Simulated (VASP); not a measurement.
BiTe, 2 atoms in the cell. The structure is trigonal, space group R-3m (No. 166). The conventional cell has a = 4.845 Å, b = 4.845 Å, c = 9.940 Å, α = 90.00°, β = 90.00°, γ = 120.00°. Within 4.4 Å of Bi (site symmetry -3m) lie 6 Te at 3.25 Å and 6 Bi at 4.34 Å. Within 4.4 Å of Te (site symmetry -3m) lie 6 Bi at 3.25 Å and 6 Te at 4.34 Å. 

| Quantity | Value |
| --- | --- |
| Program | VASP 6.6.1 |
| Task | single point |
| Functional | PBE |
| Potentials or basis | VASP PAW PBE potentials, release 64 (Bi_d, Te) |
| Cutoff | 520 eV |
| k mesh | 12 × 12 × 12 |
| Occupations | gaussian, width 0.1 eV |
| Spin | no spin polarisation |
| Dipole correction | no |
| k mesh for the DOS | 18 × 18 × 18 |
| Occupations for the DOS | tetrahedron |
| Further INCAR settings | ALGO = Normal; EDIFF = 1e-06 |

Potentials or basis: VASP PAW PBE potentials, release 64 (Bi_d, Te).

The run is started by

```console
$ cat potpaw_PBE.64/Bi_d/POTCAR potpaw_PBE.64/Te/POTCAR > POTCAR
$ cp INCAR.step1 INCAR
$ cp KPOINTS.step1 KPOINTS
$ mpirun -np 1 vasp_std > vasp.out
$ cp INCAR.step2 INCAR
$ cp KPOINTS.step2 KPOINTS
$ mpirun -np 1 vasp_std > vasp.out
```

Hardware: 1 thread of Intel(R) Xeon(R) Platinum 8488C (Sapphire Rapids), with other jobs on the host.

Problem. Estimate the wall time of this run.

Solution. It took 7.3 min on 1 thread of Intel(R) Xeon(R) Platinum 8488C (Sapphire Rapids) (shared host), peak memory 0.67 GiB. Counts: k points 580.
